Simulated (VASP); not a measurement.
TiAl3: relaxation of volume and atoms at fixed shape with LDA

Crystal: TiAl3.

```xyz
4
Lattice="3.9557 0.0000 0.0000 0.0000 3.9557 0.0000 0.0000 0.0000 3.9557" Properties=species:S:1:pos:R:3 pbc="T T T"
Ti    0.0000    0.0000    0.0000
Al    1.9778    1.9778    0.0000
Al    1.9778    0.0000    1.9778
Al    0.0000    1.9778    1.9778
```

```json
{
 "Program": "VASP 6.6.1",
 "Task": "relaxation of volume and atoms at fixed shape",
 "Functional": "LDA",
 "Potentials or basis": "VASP PAW LDA potentials, release 64 (Ti_sv, Al)",
 "Cutoff": "500 eV",
 "k mesh": "6 × 6 × 6",
 "Occupations": "fermi-dirac, width 0.1 eV",
 "Spin": "no spin polarisation",
 "Dipole correction": "no",
 "Further INCAR settings": "ALGO = Normal; EDIFF = 1e-07; IBRION = 2; EDIFFG = -0.01; NSW = 80; ISIF = 8"
}
```

```
Relaxed volume                        : 14.99 Å³/atom
Relaxed cell                          : a = 3.914 Å, b = 3.914 Å, c = 3.914 Å, α = 90.00°, β = 90.00°, γ = 90.00°
Space group after relaxing (to 0.1 Å) : Pm-3m (No. 221)
Energy gained by relaxing             : 5.5 meV/atom
Ionic steps                           : 3
Pressure after relaxing               : 0.0 GPa
Band gap on the k mesh                : zero (an odd number of electrons rules out a gap without spin polarisation)
```

Step by step:
| step | energy change (eV) | largest force (eV/Å) | pressure (GPa) | volume (Å³) |
| --- | --- | --- | --- | --- |
| 1 | 0.0000 | 0.0000 | -3.52 | 61.90 |
| 2 | -0.0150 | 0.0000 | 2.14 | 58.90 |
| 3 | -0.0219 | 0.0000 | 0.00 | 59.95 |

Final structure:
```
CELL_PARAMETERS angstrom
3.91381 0.00000 0.00000
0.00000 3.91381 0.00000
0.00000 0.00000 3.91381
ATOMIC_POSITIONS crystal
Ti 0.00000 0.00000 0.00000
Al 0.50000 0.50000 0.00000
Al 0.50000 0.00000 0.50000
Al 0.00000 0.50000 0.50000
```

Levels at points of the mesh, in eV from the Fermi level:
| k point | band 6 | band 7 | band 8 | band 9 | band 10 | band 11 | band 12 | band 13 | band 14 |
| --- | --- | --- | --- | --- | --- | --- | --- | --- | --- |
| (0.00, 0.00, 0.00) | -3.12 | -3.12 | -2.10 | -2.10 | -2.10 | 0.19 | 0.19 | 0.19 | 0.80 |
| (0.50, 0.00, 0.00) | -8.04 | -2.27 | -2.27 | -2.22 | 0.45 | 0.86 | 0.86 | 1.00 | 1.11 |
| (0.50, 0.50, 0.00) | -6.12 | -6.12 | -5.04 | -1.25 | -1.25 | 0.69 | 0.93 | 1.17 | 1.19 |
| (0.50, 0.50, 0.50) | -5.18 | -5.18 | -5.01 | -3.44 | -3.44 | -3.44 | 0.33 | 1.25 | 1.25 |

It took 49 s on 1 thread of Intel Xeon 8481C, with other jobs on the host, peak memory 0.15 GiB.
